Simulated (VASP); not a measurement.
Te2Mo: single point with PBE+D3(BJ)

The system is Te2Mo, a slab with vacuum.

```
Mo Te
1.0
     3.50722    0.00000    0.00000
    -1.75361    3.03734    0.00000
     0.00000    0.00000   24.78142
Mo Te
1 2
Direct
  0.00000 0.00000 0.25489
  0.33333 0.66667 0.32820
  0.33333 0.66667 0.18159
```

```yaml
Program: VASP 6.6.1
Task: single point
Functional: PBE
Dispersion: D3(BJ)
Potentials_or_basis: VASP PAW PBE potentials, release 64 (Mo_sv, Te)
Cutoff: 400 eV
k_mesh: 9 × 9 × 1
Occupations: gaussian, width 0.05 eV
Spin: no spin polarisation
```

```json
{"Band gap on the k mesh": "1.18 eV", "Dispersion energy per atom": "-0.400 eV"}
```

Forces in eV/Å, atoms in the order of the input:
```
Mo   0.000  0.000  0.000
Te   0.000  0.000  0.002
Te   0.000  0.000 -0.002
```

Levels at points of the mesh, in eV from the valence-band top:
```
           k point  band 9  band 10  band 11  band 12  band 13  band 14  band 15  band 16  band 17  band 18
(0.00, 0.00, 0.00)   -1.60    -1.60    -0.83    -0.83    -0.57     3.19     3.19     3.47     3.47     4.15
```

Wall time 73 s on 1 thread of Intel Xeon 8481C, with other jobs on the host, peak memory 0.3 GiB.

Caveat: spin-orbit coupling is left out, which moves the levels of the heavy elements.
